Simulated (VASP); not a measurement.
Na4ZnGaP3O12: electric field gradients with r2SCAN

Crystal: Na4ZnGaP3O12.

```
Na Zn Ga P O
1.0
     4.49376    2.59447    7.18231
    -4.49376    2.59447    7.18231
     0.00000   -5.18894    7.18231
Na Zn Ga P O
8 2 2 6 24
Direct
  0.88553 0.61794 0.23835
  0.61794 0.23835 0.88553
  0.23835 0.88553 0.61794
  0.38553 0.73835 0.11794
  0.73835 0.11794 0.38553
  0.11794 0.38553 0.73835
  0.49689 0.49689 0.49689
  0.99689 0.99689 0.99689
  0.34662 0.34662 0.34662
  0.84662 0.84662 0.84662
  0.65037 0.65037 0.65037
  0.15037 0.15037 0.15037
  0.54447 0.95077 0.25865
  0.95077 0.25865 0.54447
  0.25865 0.54447 0.95077
  0.04447 0.75865 0.45077
  0.75865 0.45077 0.04447
  0.45077 0.04447 0.75865
  0.52417 0.11407 0.29347
  0.11407 0.29347 0.52417
  0.29347 0.52417 0.11407
  0.02417 0.79347 0.61407
  0.79347 0.61407 0.02417
  0.61407 0.02417 0.79347
  0.48216 0.87092 0.72569
  0.87092 0.72569 0.48216
  0.72569 0.48216 0.87092
  0.98216 0.22569 0.37092
  0.22569 0.37092 0.98216
  0.37092 0.98216 0.22569
  0.42134 0.22207 0.59638
  0.22207 0.59638 0.42134
  0.59638 0.42134 0.22207
  0.92134 0.09638 0.72207
  0.09638 0.72207 0.92134
  0.72207 0.92134 0.09638
  0.55822 0.77210 0.42982
  0.77210 0.42982 0.55822
  0.42982 0.55822 0.77210
  0.05822 0.92982 0.27210
  0.92982 0.27210 0.05822
  0.27210 0.05822 0.92982
```

- Program: VASP 6.6.1
- Task: electric field gradients
- Functional: r2SCAN
- Potentials or basis: VASP PAW PBE potentials, release 64 (Na_pv, Zn, Ga_d, P, O)
- Cutoff: 520 eV
- k mesh: 3 × 3 × 3
- Occupations: fermi-dirac, width 0.02 eV
- Spin: no spin polarisation
- Dipole correction: no
- Further INCAR settings: LREAL = Auto; ALGO = Normal; EDIFF = 1e-08; NBANDS = 167

The pressure is -6.3 GPa, the largest force is 0.574 eV/Å and the band gap on the k mesh is 4.10 eV. The largest electric field gradient by atom is Na -10.8, -12.3 (each value once); Zn +39.8; Ga +11.1; P +19.0; O +91.8, +115.6, +95.5, +105.3 (each value once) V/Å².

Forces on the atoms (eV/Å):
```
Na  -0.010 -0.023 -0.021
Na  -0.015  0.021 -0.021
Na   0.025  0.003 -0.021
Na  -0.025  0.003 -0.021
Na   0.015  0.021 -0.021
Na   0.010 -0.023 -0.021
Na   0.000  0.000 -0.005
Na   0.000  0.000 -0.005
Zn   0.000  0.000  0.158
Zn   0.000  0.000  0.158
Ga   0.000  0.000 -0.237
Ga   0.000  0.000 -0.237
P    0.065 -0.099  0.073
P   -0.118 -0.007  0.073
P    0.053  0.106  0.073
P   -0.053  0.106  0.073
P    0.118 -0.007  0.073
P   -0.065 -0.099  0.073
O    0.147 -0.198 -0.518
O   -0.245 -0.028 -0.518
O    0.098  0.226 -0.518
O   -0.098  0.226 -0.518
O    0.245 -0.028 -0.518
O   -0.147 -0.198 -0.518
O   -0.111  0.152  0.420
O    0.187  0.020  0.420
O   -0.076 -0.172  0.420
O    0.076 -0.172  0.420
O   -0.187  0.020  0.420
O    0.111  0.152  0.420
O    0.334 -0.329  0.027
O   -0.452 -0.125  0.027
O    0.118  0.454  0.027
O   -0.118  0.454  0.027
O    0.452 -0.125  0.027
O   -0.334 -0.329  0.027
O   -0.274  0.432  0.047
O    0.511  0.021  0.047
O   -0.237 -0.453  0.047
O    0.237 -0.453  0.047
O   -0.511  0.021  0.047
O    0.274  0.432  0.047
```

Stress tensor (GPa, compression positive):
```
-6.45  0.00  0.00
 0.00 -6.45  0.00
 0.00  0.00 -6.06
```

Levels at points of the mesh, in eV from the valence-band top:
```csv
k point,band 136,band 137,band 138,band 139,band 140,band 141,band 142,band 143,band 144,band 145
"(0.00, 0.00, 0.00)",-0.45,-0.45,-0.17,0.00,0.00,4.10,5.73,6.67,7.31,7.95
```

Electric field gradients, principal values (V/Å²):
```tsv
atom	least	middle	greatest (by size)
1 Na	3.933	6.910	-10.843
2 Na	3.933	6.910	-10.843
3 Na	3.933	6.910	-10.843
4 Na	3.933	6.910	-10.843
5 Na	3.933	6.910	-10.843
6 Na	3.933	6.910	-10.843
7 Na	6.130	6.130	-12.260
8 Na	6.130	6.130	-12.260
9 Zn	-19.877	-19.877	39.754
10 Zn	-19.877	-19.877	39.754
11 Ga	-5.537	-5.537	11.074
12 Ga	-5.537	-5.537	11.074
13 P	-1.582	-17.454	19.036
14 P	-1.582	-17.454	19.036
15 P	-1.582	-17.454	19.036
16 P	-1.582	-17.454	19.036
17 P	-1.582	-17.454	19.036
18 P	-1.582	-17.454	19.036
19 O	-34.443	-57.367	91.810
20 O	-34.443	-57.367	91.810
21 O	-34.443	-57.367	91.810
22 O	-34.443	-57.367	91.810
23 O	-34.443	-57.367	91.810
24 O	-34.443	-57.367	91.810
25 O	-47.555	-68.073	115.628
26 O	-47.555	-68.073	115.628
27 O	-47.555	-68.073	115.628
28 O	-47.555	-68.073	115.628
29 O	-47.555	-68.073	115.628
30 O	-47.555	-68.073	115.628
31 O	-39.242	-56.225	95.467
32 O	-39.242	-56.225	95.467
33 O	-39.242	-56.225	95.467
34 O	-39.242	-56.225	95.467
35 O	-39.242	-56.225	95.467
36 O	-39.242	-56.225	95.467
37 O	-40.026	-65.309	105.335
38 O	-40.026	-65.309	105.335
39 O	-40.026	-65.309	105.335
40 O	-40.026	-65.309	105.335
41 O	-40.026	-65.309	105.335
42 O	-40.026	-65.309	105.335
```

Run time: 9.6 min on 1 × NVIDIA H100 80GB with 1 thread of AMD EPYC 7R13 Processor (Zen 3) (shared host), peak memory 1.9 GiB.

Caveat: the cell stands under tension; without QUAD_EFG the Cq values of the log hold for a quadrupole moment of 1 mb, not for the nuclei; the PAW data sets were made with another functional, which shifts forces and pressure a little.
